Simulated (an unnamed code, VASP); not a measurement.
One calculation of Zr2TaGe2, two programs

Contents of INCAR:

```
PREC = Accurate ; ENCUT = 520
EDIFF = 1E-6 ; ISMEAR = 0
SIGMA = 0.1 ; LREAL = False
LASPH = True ; NELM = 150
ALGO = Normal ; ISIF = 2
LWAVE = False ; LCHARG = False
ISPIN = 2 ; MAGMOM = 1 1 0 0 0
LORBIT = 11 ; LMAXMIX = 4
GGA = PE ; NBANDS = 44
```

File KPOINTS:

```
regular mesh
0
Gamma
  6 6 4
```

The input POSCAR:

```
Zr2TaGe2
1.0
    4.8434210702      0.0000000000      0.0000000000
   -2.4217105351      4.1945256880      0.0000000000
    0.0000000000      0.0000000000      5.2782868838
Zr Ta Ge
2 1 2
Direct
    0.3333333333      0.6666666667      0.0000000000
    0.6666666667      0.3333333333      0.0000000000
    0.0000000000      0.0000000000      0.5000000000
    0.3333333333      0.6666666667      0.5000000000
    0.6666666667      0.3333333333      0.5000000000
```

Input for the unnamed code:

```yaml
crystal:
  lattice:
    - [4.8434210702, 0.0, 0.0]
    - [-2.4217105351, 4.194525688, 0.0]
    - [0.0, 0.0, 5.2782868838]
  atoms:
    - { symbol: Zr, position: [0.3333333333, 0.6666666667, 0.0], spin: 1.0 }
    - { symbol: Zr, position: [0.6666666667, 0.3333333333, 0.0], spin: 1.0 }
    - { symbol: Ta, position: [0.0, 0.0, 0.5] }
    - { symbol: Ge, position: [0.3333333333, 0.6666666667, 0.5] }
    - { symbol: Ge, position: [0.6666666667, 0.3333333333, 0.5] }
basis:
  ecutwfc: 420
kpoints:
  mp_grid: { grid: [6, 6, 4] }
hamiltonian:
  xc: pbe
scf:
  occupations: { method: gaussian, width: 0.1 }
  lower_state_search: "off"
output:
  forces: true
  stress: true
  eigenvalues: true
  populations: true
magnetization:
  spin_polarized: true
```

Alike in both runs: task single point; functional PBE; k mesh 6 × 6 × 4; occupations gaussian, width 0.1 eV; collinear spin.

```csv
,VASP,unnamed code
version,VASP 6.6.1,unnamed code
potentials or method,"VASP PAW PBE potentials, release 64 (Zr_sv, Ta_pv, Ge_d)","scalar-relativistic, plane waves, PAW"
plane-wave cutoff (eV),520,420
valence electrons in the cell,63,65
```

|  | VASP | unnamed code | unnamed code less VASP |
| --- | --- | --- | --- |
| gap on the k mesh at the Fermi level (eV) | none | none | - |
| pressure (GPa) | 0.3 | 0.2 | -0.09 |
| net moment per atom (μB) | 0.09 | 0.10 | 0.000 |
| size of the moment on the site where the two differ most (μB) | 0.30 | 0.23 | -0.064 |

Site moments also hang on the region over which each program counts them. A gap of «none» marks a metal or a gap that the smearing closes. VASP's potentials hold 63 valence electrons a cell and the unnamed code's 65, so a difference there can come from the potentials and not from the codes.

Spin-orbit coupling is off throughout.

How long it took:

|  | unnamed code | VASP |
| --- | --- | --- |
| wall time | 23 s | not given |
| run on | 1 thread | 1 core |
| processor | AMD EPYC (Zen 3) | Intel Xeon Platinum 8259CL (Skylake/Cascade Lake) |
| launch command | `dft run input.yaml --threads 1 --pin off --max-ram 2560MiB --backend cpu --events-out ev --progress --plain --runs-dir out` | `mpirun -np 1 vasp_std > vasp.out` |

Each time is that of a single run on a shared host, so it is rough. A time includes anything else that the run computed. The unnamed code was a development build. These times show the scale of the cost.
